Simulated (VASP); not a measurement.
Crystal: B2Ru3.

```xyz
5
Lattice="3.8850 0.0000 0.0000 0.0000 3.8850 0.0000 0.0000 0.0000 3.8850" Properties=species:S:1:pos:R:3 pbc="T T T"
B     1.9425    1.9425    1.9425
B     0.0000    0.0000    0.0000
Ru    1.9425    0.0000    0.0000
Ru    0.0000    1.9425    0.0000
Ru    0.0000    0.0000    1.9425
```

The cell was generated, and may not be a known phase.

```yaml
Program: VASP 6.6.1
Task: relaxation of cell and atoms
Functional: PBE
Potentials_or_basis: VASP PAW PBE potentials, release 64 (B, Ru_pv)
Cutoff: 500 eV
k_mesh: 4 × 4 × 4
Occupations: gaussian, width 0.2 eV
Spin: no spin polarisation
```

At the start: pressure 16.5 GPa; volume 11.73 Å³/atom.

Q: How do energy, volume and symmetry change on relaxing?

A: Over 3 steps the energy falls by 36.7 meV/atom and the volume is 12.51 Å³/atom (+6.6 %); space group Pm-3m (No. 221, to 0.1 Å) before and after.

The path:
```csv
step,energy change (eV),largest force (eV/Å),pressure (GPa),volume (Å³)
1,0.0000,0.0000,16.53,58.64
2,0.2913,0.0000,-19.36,69.52
3,-0.1833,0.0000,-0.46,62.53
```

Final structure:
```
CELL_PARAMETERS angstrom
3.96922 0.00000 0.00000
0.00000 3.96922 0.00000
0.00000 0.00000 3.96922
ATOMIC_POSITIONS crystal
B 0.50000 0.50000 0.50000
B 0.00000 0.00000 0.00000
Ru 0.50000 0.00000 0.00000
Ru 0.00000 0.50000 0.00000
Ru 0.00000 0.00000 0.50000
```

Caveat: the k points lie up to 0.40 Å⁻¹ apart in the final cell.

Time and hardware: the PBE cell relaxation behind this (5 atoms in its input) took 90 s on one MPI rank of Intel Xeon 8481C. The command was `mpirun -np 1 vasp_std > vasp.out`. The host was shared with other jobs.
